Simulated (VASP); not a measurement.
# SrTa2O5 (P4/mmm) in VASP: notebook

SrTa2O5 is run at these levels: PBE; tasks: single point.

Program: VASP 6.6.1. These are calculated values, not measurements. Logs are shortened: lines on timing, memory, paths and dates and some standing lists are left out, and cuts for length are marked.

### Step 1. The cell of the first run

Symmetry: P4/mmm, No. 123, tetragonal system. The conventional cell has a = 3.595 Å, b = 3.595 Å, c = 8.015 Å, α = 90.00°, β = 90.00°, γ = 90.00°. Within 3.3 Å of Sr (site symmetry 4/mmm) lie 8 O at 2.49 Å. Within 2.6 Å of Ta (site symmetry 4mm) lie 4 O at 1.99 Å. Within 2.6 Å of O (site symmetry 2mm) lie 2 Ta at 1.99 Å and 2 Sr at 2.49 Å and 4 O at 2.54 Å. O (site symmetry 4/mmm) has 12 O at 2.90 to 3.59 Å and 8 Ta at 2.91 Å within 3.8 Å.

The cell was generated, and may not be a known phase.

### Step 2. Single point, PBE

Input file INCAR:

```
SYSTEM = SrTa2O5
ALGO = Normal
EDIFF = 1E-6
ENCUT = 600
GGA = PE
GGA_COMPAT = .FALSE.
ISIF = 2
ISMEAR = 0
LASPH = .TRUE.
LCHARG = .FALSE.
LREAL = .FALSE.
LWAVE = .FALSE.
NBANDS = 41
NELM = 120
PREC = Accurate
SIGMA = 0.15
```

Input file KPOINTS:

```
k-points
0
G
  3 3 2
  0 0 0
```

Input file POSCAR:

```
SrTa2O5
1.0
    3.5947654356      0.0000000000      0.0000000000
    0.0000000000      3.5947654356      0.0000000000
    0.0000000000      0.0000000000      8.0148149020
Sr Ta O
1 2 5
Direct
    0.0000000000      0.0000000000      0.5000000000
    0.5000000000      0.5000000000      0.8235696269
    0.5000000000      0.5000000000      0.1764303731
    0.0000000000      0.5000000000      0.7158791020
    0.5000000000      0.0000000000      0.7158791020
    0.0000000000      0.5000000000      0.2841208980
    0.5000000000      0.0000000000      0.2841208980
    0.0000000000      0.0000000000      0.0000000000
```

Potentials or basis: VASP PAW PBE potentials, release 64 (Sr_sv, Ta_pv, O).

Run with:

```bash
cat potpaw_PBE.64/Sr_sv/POTCAR potpaw_PBE.64/Ta_pv/POTCAR potpaw_PBE.64/O/POTCAR > POTCAR
mpirun -np 1 vasp_std > vasp.out
```

OUTCAR:

```text
SYSTEM = SrTa2O5
   EDIFF = 1E-6
   ENCUT = 600
   GGA = PE
   ISIF = 2
   ISMEAR = 0
   LASPH = .TRUE.
   LREAL = .FALSE.
   NELM = 120
   PREC = Accurate

 ion  position               nearest neighbor table
   1  0.000  0.000  0.500-   4 2.49   5 2.49   6 2.49   7 2.49   4 2.49   6 2.49   5 2.49   7 2.49
                             2 3.63   3 3.63   2 3.63   3 3.63   2 3.63   3 3.63   2 3.63   3 3.63
   2  0.500  0.500  0.824-   4 1.99   5 1.99   5 1.99   4 1.99   3 2.83   1 3.63   1 3.63   1 3.63
                             1 3.63
   3  0.500  0.500  0.176-   6 1.99   7 1.99   7 1.99   6 1.99   2 2.83   1 3.63   1 3.63   1 3.63
                             1 3.63
   4  0.000  0.500  0.716-   2 1.99   2 1.99   1 2.49   1 2.49
   5  0.500  0.000  0.716-   2 1.99   2 1.99   1 2.49   1 2.49
   6  0.000  0.500  0.284-   3 1.99   3 1.99   1 2.49   1 2.49
   7  0.500  0.000  0.284-   3 1.99   3 1.99   1 2.49   1 2.49
   8  0.000  0.000  0.000-

  LATTYP: Found a simple tetragonal cell.
 ALAT       =     3.5947654356
 C/A-ratio  =     2.2295793830

  Lattice vectors:

 A1 = (   3.5947654356,   0.0000000000,   0.0000000000)
 A2 = (   0.0000000000,   3.5947654356,   0.0000000000)
 A3 = (   0.0000000000,   0.0000000000,   8.0148149020)

Analysis of symmetry for initial positions (statically):
=====================================================================
 Subroutine PRICEL returns:
 Original cell was already a primitive cell.

 Routine SETGRP: Setting up the symmetry group for a
 simple tetragonal supercell.

 Subroutine GETGRP returns: Found 16 space group operations
 (whereof 16 operations were pure point group operations)
 out of a pool of 16 trial point group operations.

The static configuration has the point symmetry D_4h.

Analysis of symmetry for dynamics (positions and initial velocities):
=====================================================================
 Subroutine PRICEL returns:
 Original cell was already a primitive cell.

 Routine SETGRP: Setting up the symmetry group for a
 simple tetragonal supercell.

 Subroutine GETGRP returns: Found 16 space group operations
 (whereof 16 operations were pure point group operations)
 out of a pool of 16 trial point group operations.

The dynamic configuration has the point symmetry D_4h.

 Subroutine INISYM returns: Found 16 space group operations
 (whereof 16 operations are pure point group operations),
 and found     1 'primitive' translations

----------------------------------------------------------------------------------------

                                     Primitive cell

  volume of cell :     103.5702

  direct lattice vectors                    reciprocal lattice vectors
     3.594765436  0.000000000  0.000000000     0.278182267  0.000000000  0.000000000
     0.000000000  3.594765436  0.000000000     0.000000000  0.278182267  0.000000000
     0.000000000  0.000000000  8.014814902     0.000000000  0.000000000  0.124768945

  length of vectors
     3.594765436  3.594765436  8.014814902     0.278182267  0.278182267  0.124768945

  position of ions in fractional coordinates (direct lattice)
     0.000000000  0.000000000  0.500000000
     0.500000000  0.500000000  0.823569627
     0.500000000  0.500000000  0.176430373
     0.000000000  0.500000000  0.715879102
     0.500000000  0.000000000  0.715879102
     0.000000000  0.500000000  0.284120898
     0.500000000  0.000000000  0.284120898
     0.000000000  0.000000000  0.000000000

  ion indices of the primitive-cell ions
   primitive index   ion index
                 1           1
                 2           2
                 3           3
                 4           4
                 5           5
                 6           6
                 7           7
                 8           8

----------------------------------------------------------------------------------------

 KPOINTS: k-points

Automatic generation of k-mesh.
 Grid dimensions read from file:
 generate k-points for:    3    3    2

 Generating k-lattice:

  Cartesian coordinates                     Fractional coordinates (reciprocal lattice)
     0.092727422  0.000000000  0.000000000     0.333333333  0.000000000  0.000000000
     0.000000000  0.092727422  0.000000000     0.000000000  0.333333333  0.000000000
     0.000000000  0.000000000  0.062384473     0.000000000  0.000000000  0.500000000

  Length of vectors
     0.092727422  0.092727422  0.062384473

  Shift w.r.t. Gamma in fractional coordinates (k-lattice)
     0.000000000  0.000000000  0.000000000

 Subroutine IBZKPT returns following result:
 ===========================================

 Found      6 irreducible k-points:

 Following reciprocal coordinates:
            Coordinates               Weight
  0.000000  0.000000  0.000000      1.000000
  0.333333  0.000000  0.000000      4.000000
  0.333333  0.333333  0.000000      4.000000
  0.000000  0.000000  0.500000      1.000000
  0.333333  0.000000  0.500000      4.000000
  0.333333  0.333333  0.500000      4.000000
   k-points           NKPTS =      6   k-points in BZ     NKDIM =      6   number of bands    NBANDS=     41
   number of dos      NEDOS =    301   number of ions     NIONS =      8
   total plane-waves  NPLWV =  57600
   dimension x,y,z NGX =    30 NGY =   30 NGZ =   64
   dimension x,y,z NGXF=    60 NGYF=   60 NGZF=  128
   ions per type =               1   2   5
   NGX,Y,Z   is equivalent  to a cutoff of  13.87, 13.87, 13.28 a.u.
   NGXF,Y,Z  is equivalent  to a cutoff of  27.75, 27.75, 26.55 a.u.
 SYSTEM =  SrTa2O5
   PREC   = accura    normal or accurate (medium, high low for compatibility)
   ISTART =      0    job   : 0-new  1-cont  2-samecut
   ICHARG =      2    charge: 1-file 2-atom 10-const
   ISPIN  =      1    spin polarized calculation?
   LNONCOLLINEAR =      F non collinear calculations
   LSORBIT =      F    spin-orbit coupling
   LASPH  =      T    aspherical Exc in radial PAW
   ENCUT  =  600.0 eV  44.10 Ry    6.64 a.u.   7.18  7.18 16.01*2*pi/ulx,y,z
   NELM   =    120;   NELMIN=  2; NELMDL= -5     # of ELM steps
   EDIFF  = 0.1E-05   stopping-criterion for ELM
   LREAL  =      F    real-space projection
   EDIFFG = 0.1E-04   stopping-criterion for IOM
   NSW    =      0    number of steps for IOM
   IBRION =     -1    ionic relax: 0-MD 1-quasi-New 2-CG
   NFREE  =      0    steps in history (QN), initial steepest desc. (CG)
   ISIF   =      2    stress and relaxation
   ISYM   =      2    0-nonsym 1-usesym 2-fastsym
   POTIM  = 0.5000    time-step for ionic-motion
   TEBEG  =    0.0;   TEEND  =   0.0 temperature during run
   PSTRESS=    0.0 pullay stress
   NELECT =      62.0000    total number of electrons
   NUPDOWN=      -1.0000    fix difference up-down
   EMIN   =  10.00;   EMAX   =-10.00  energy-range for DOS
   EFERMI =   0.00;   METHOD = LEGACY
   ISMEAR =     0;   SIGMA  =   0.15  broadening in eV -4-tet -1-fermi 0-gaus
   EFERMI_NEDOS =   21; number of points for ismear=-14 and -15
   IALGO  =     38    algorithm
   IMIX   =      4    mixing-type and parameters
     AMIX     =   0.40;   BMIX     =  1.00
     AMIX_MAG =   1.60;   BMIX_MAG =  1.00
  volume/ion in A,a.u.               =      12.95        87.37
  Fermi-wavevector in a.u.,A,eV,Ry     =   1.379729  2.607310 25.900767  1.903653
  Thomas-Fermi vector in A             =   2.504672
   LORBIT       =      0    0 simple, 1 ext, 2 COOP (PROOUT), +10 PAW based schemes
   GGA     = PE    functional components
   LHFCALC =     F    Hartree Fock is set to
   AEXX    =    0.0000 exact exchange contribution
   IVDW    =     0    specifies the selected vdW correction
   LEPSILON=     F    determine dielectric tensor
   LRPA    =     F    only Hartree local field effects (RPA)
 non-spin polarized calculation
 Gauss-broadening in eV      SIGMA  =   0.15
  energy-cutoff  :      600.00
  volume of cell :      103.57
 maximum number of plane-waves:      3470
 NGX is ok and might be reduce to    30
   NGX = 15   NGY = 15   NGZ = 33

 number of electron      62.0000007 magnetization

 Free energy of the ion-electron system (eV)
  ---------------------------------------------------
  ext. energy  EPLUGINS =         0.00000000
  ---------------------------------------------------
  free energy    TOTEN  =       -68.36698676 eV

  energy without entropy =      -68.36698674  energy(sigma->0) =      -68.36698675

 E-fermi :   4.8696     XC(G=0): -11.1329

 val. band max:        4.2931035767   @ k =   0.3333   0.0000   0.5000
 cond. band min:       5.4399092031   @ k =   0.3333   0.0000   0.0000
 fundamental gap:      1.1468056264
 Fermi energy:         4.8695534227

 k-point     1 :       0.0000    0.0000    0.0000
  band No.  band energies     occupation
      1     -31.2988      2.00000
      2     -31.2988      2.00000
      3     -31.2818      2.00000
      4     -31.2583      2.00000
      5     -31.2583      2.00000
      6     -30.8794      2.00000
[... 33 lines left out ...]
     40      10.2447      0.00000
     41      10.2455      0.00000

 k-point     2 :       0.3333    0.0000    0.0000
  band No.  band energies     occupation
      1     -31.4328      2.00000
      2     -31.3873      2.00000
      3     -31.2927      2.00000
      4     -31.2606      2.00000
      5     -31.2526      2.00000
      6     -30.8626      2.00000
[... 33 lines left out ...]
     40      10.2897      0.00000
     41      10.3484      0.00000

 k-point     3 :       0.3333    0.3333    0.0000
  band No.  band energies     occupation
      1     -31.4264      2.00000
      2     -31.4215      2.00000
      3     -31.3815      2.00000
      4     -31.3793      2.00000
      5     -31.2425      2.00000
      6     -30.8463      2.00000
[... 33 lines left out ...]
     40      10.0413      0.00000
     41      10.1964      0.00000

 k-point     4 :       0.0000    0.0000    0.5000
  band No.  band energies     occupation
      1     -31.2987      2.00000
      2     -31.2987      2.00000
      3     -31.2776      2.00000
      4     -31.2583      2.00000
      5     -31.2583      2.00000
      6     -30.8856      2.00000
[... 33 lines left out ...]
     40       9.4560      0.00000
     41      10.2578      0.00000

 k-point     5 :       0.3333    0.0000    0.5000
  band No.  band energies     occupation
      1     -31.4310      2.00000
      2     -31.3890      2.00000
      3     -31.2927      2.00000
      4     -31.2594      2.00000
      5     -31.2526      2.00000
      6     -30.8643      2.00000
[... 33 lines left out ...]
     40       9.8731      0.00000
     41      10.1312      0.00000

 k-point     6 :       0.3333    0.3333    0.5000
  band No.  band energies     occupation
      1     -31.4254      2.00000
      2     -31.4214      2.00000
      3     -31.3825      2.00000
      4     -31.3794      2.00000
      5     -31.2421      2.00000
      6     -30.8470      2.00000
[... 33 lines left out ...]
     40       9.7372      0.00000
     41      10.0827      0.00000

------------------------ aborting loop because EDIFF is reached ----------------------------------------

  FORCE on cell =-STRESS in cart. coord.  units (eV):
  Direction    XX          YY          ZZ          XY          YZ          ZX
  --------------------------------------------------------------------------------------
  -------------------------------------------------------------------------------------
  Total        0.5290197      0.5290197      0.6317346      0.0000000     -0.0000000      0.0000000
  in kB        8.1836647      8.1836647      9.7726113      0.0000000     -0.0000000      0.0000000
  external PRESSURE =       8.7133135 kB  Pullay stress =       0.0000000 kB

 VOLUME and BASIS-vectors are now :
 -----------------------------------------------------------------------------
  energy-cutoff  :      600.00
  volume of cell :      103.57
      direct lattice vectors                 reciprocal lattice vectors
     3.594765436  0.000000000  0.000000000     0.278182267  0.000000000  0.000000000
     0.000000000  3.594765436  0.000000000     0.000000000  0.278182267  0.000000000
     0.000000000  0.000000000  8.014814902     0.000000000  0.000000000  0.124768945

 POSITION                                       TOTAL-FORCE (eV/Angst)
 -----------------------------------------------------------------------------------
      0.00000      0.00000      4.00741         0.000000      0.000000      0.000000
      1.79738      1.79738      6.60076         0.000000      0.000000      0.066599
      1.79738      1.79738      1.41406         0.000000     -0.000000     -0.066599
      0.00000      1.79738      5.73764         0.000000      0.000000     -0.025866
      1.79738      0.00000      5.73764         0.000000      0.000000     -0.025866
      0.00000      1.79738      2.27718        -0.000000     -0.000000      0.025866
      1.79738      0.00000      2.27718        -0.000000     -0.000000      0.025866
      0.00000      0.00000      0.00000         0.000000      0.000000      0.000000
 -----------------------------------------------------------------------------------
    total drift:                                0.000000     -0.000000     -0.000000

  FREE ENERGIE OF THE ION-ELECTRON SYSTEM (eV)
  ---------------------------------------------------
  free  energy   TOTEN  =       -68.3669867623 eV

  energy  without entropy=      -68.3669867423  energy(sigma->0) =      -68.36698675
```

Run time: 51 s. Hardware: 1 thread of Intel Xeon (Emerald Rapids), shared host; peak memory 0.24 GiB.

Results:

```
Free energy            : -68.3670 eV
Pressure               : 0.9 GPa
Largest force          : 0.067 eV/Å
Band gap on the k mesh : 1.15 eV (least direct gap 1.16 eV)
```

Forces on the atoms (eV/Å):
```
Sr   0.000  0.000  0.000
Ta   0.000  0.000  0.067
Ta   0.000  0.000 -0.067
O    0.000  0.000 -0.026
O    0.000  0.000 -0.026
O    0.000  0.000  0.026
O    0.000  0.000  0.026
O    0.000  0.000  0.000
```

Caveat: the k points lie up to 0.58 Å⁻¹ apart; spin-orbit coupling is left out, which moves the levels of the heavy elements. A k mesh can miss the band edges.

### Step 3. Single point, PBE

This run uses another cell than the first one, of 10.60 Å³/atom.

Input file INCAR:

```
PREC = Accurate
ENCUT = 600
EDIFF = 1E-6
ISMEAR = 0
SIGMA = 0.15
LREAL = False
LASPH = True
NELM = 120
ALGO = Normal
ISIF = 2
LWAVE = False
LCHARG = False
GGA = PE
NBANDS = 41
GGA_COMPAT = False
```

Input file KPOINTS:

```
regular mesh
0
Gamma
  3 3 2
```

Input file POSCAR:

```
SrTa2O5
1.0
    3.9207358397      0.0000000000      0.0000000000
    0.0000000000      3.9207358397      0.0000000000
    0.0000000000      0.0000000000      5.5153662898
Sr Ta O
1 2 5
Direct
    0.5000000000      0.5000000000      0.5000000000
    0.5000000000      0.5000000000      0.0000000000
    0.0000000000      0.0000000000      0.5000000000
    0.5000000000      0.0000000000      0.2673675816
    0.0000000000      0.5000000000      0.2673675816
    0.5000000000      0.0000000000      0.7326324184
    0.0000000000      0.5000000000      0.7326324184
    0.0000000000      0.0000000000      0.0000000000
```

Potentials or basis: VASP PAW PBE potentials, release 64 (Sr_sv, Ta_pv, O).

Run with:

```bash
cat potpaw_PBE.64/Sr_sv/POTCAR potpaw_PBE.64/Ta_pv/POTCAR potpaw_PBE.64/O/POTCAR > POTCAR
mpirun -np 1 vasp_std > vasp.out
```

Run time: 21 s. Hardware: 1 thread of Intel Xeon 8481C, shared host; peak memory 0.22 GiB.

It converged, with:

```yaml
Free_energy: -58.0940 eV
Pressure: 0.5 GPa
Largest_force: 0.080 eV/Å
Band_gap_on_the_k_mesh: zero (bands 31 and 32 overlap by 0.83 eV)
```

Forces in eV/Å, atoms in the order of the input:
```
Sr   0.000  0.000  0.000
Ta   0.000  0.000  0.000
Ta   0.000  0.000  0.000
O    0.000  0.000 -0.080
O    0.000  0.000 -0.080
O    0.000  0.000  0.080
O    0.000  0.000  0.080
O    0.000  0.000  0.000
```

Stress tensor (GPa, compression positive):
```
0.61 0.00 0.00
0.00 0.61 0.00
0.00 0.00 0.41
```

Levels at points of the mesh, in eV from the Fermi level:
```csv
k point,band 28,band 29,band 30,band 31,band 32,band 33,band 34,band 35
"(0.00, 0.00, 0.00)",-2.14,-1.92,-1.16,-0.88,-0.88,0.27,0.63,0.87
"(0.00, 0.00, 0.50)",-2.31,-2.07,-1.31,-1.31,0.12,0.21,1.92,2.49
```

Caveat: the k points lie up to 0.57 Å⁻¹ apart, too coarse for converged energies and pressures of a metal; spin-orbit coupling is left out, which moves the levels of the heavy elements.

The gap in the log of VASP goes by the Fermi energy; the results here count the filled bands.